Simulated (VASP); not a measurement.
YTaSe3:

```
Y Ta Se
1.0
     7.42450    0.00000    0.00000
    -3.71225    6.42981    0.00000
     0.00000    0.00000    6.23658
Y Ta Se
2 2 6
Direct
  0.33333 0.66667 0.75000
  0.66667 0.33333 0.25000
  0.00000 0.00000 0.00000
  0.00000 0.00000 0.50000
  0.83333 0.66667 0.75000
  0.33333 0.16667 0.75000
  0.83333 0.16667 0.75000
  0.16667 0.33333 0.25000
  0.66667 0.83333 0.25000
  0.16667 0.83333 0.25000
```

```yaml
Program: VASP 6.6.1
Task: relaxation of cell and atoms
Functional: PBE
Potentials_or_basis: VASP PAW PBE potentials, release 64 (Y_sv, Ta_pv, Se)
Cutoff: 600 eV
k_mesh: 3 × 3 × 4
Occupations: gaussian, width 0.1 eV
Spin: no spin polarisation
```

At the start: pressure -7.3 GPa; volume 29.77 Å³/atom.

Where does the relaxation end?

Over 9 steps the energy falls by 271.5 meV/atom and the volume is 23.25 Å³/atom (-21.9 %); space group P6_3/mmc (No. 194, to 0.1 Å) before and after.

The path:
| step | energy change (eV) | largest force (eV/Å) | pressure (GPa) | volume (Å³) |
| --- | --- | --- | --- | --- |
| 1 | 0.0000 | 0.4500 | -7.29 | 297.72 |
| 2 | -1.0203 | 3.0727 | 5.60 | 242.99 |
| 3 | -1.1726 | 2.3159 | 1.25 | 255.60 |
| 4 | -2.3656 | 1.4055 | 2.57 | 235.03 |
| 5 | -2.5328 | 0.7319 | 4.75 | 223.73 |
| 6 | -2.4337 | 0.8168 | -4.91 | 244.78 |
| 7 | -2.7117 | 0.0385 | -0.06 | 232.66 |
| 8 | -2.7118 | 0.0246 | 0.03 | 232.48 |
| 9 | -2.7149 | 0.0096 | 0.02 | 232.47 |

Final structure:
```
Y Ta Se
1.0
     7.02042    0.00000    0.00000
    -3.51021    6.07986    0.00000
     0.00000    0.00000    5.44648
Y Ta Se
2 2 6
Direct
  0.33333 0.66667 0.75000
  0.66667 0.33333 0.25000
  0.00000 0.00000 0.00000
  0.00000 0.00000 0.50000
  0.81514 0.63028 0.75000
  0.36972 0.18486 0.75000
  0.81514 0.18486 0.75000
  0.18486 0.36972 0.25000
  0.63028 0.81514 0.25000
  0.18486 0.81514 0.25000
```

Caveat: the volume moved by over 15 % at a fixed basis, so the end points are rough.

Run time: the PBE cell relaxation behind this (10 atoms in its input) took 21 min of wall time on one MPI rank of Intel Xeon Platinum 8559C (Emerald Rapids). Launch command: `mpirun -np 1 vasp_std > vasp.out`. The host was shared, so the time is rough.
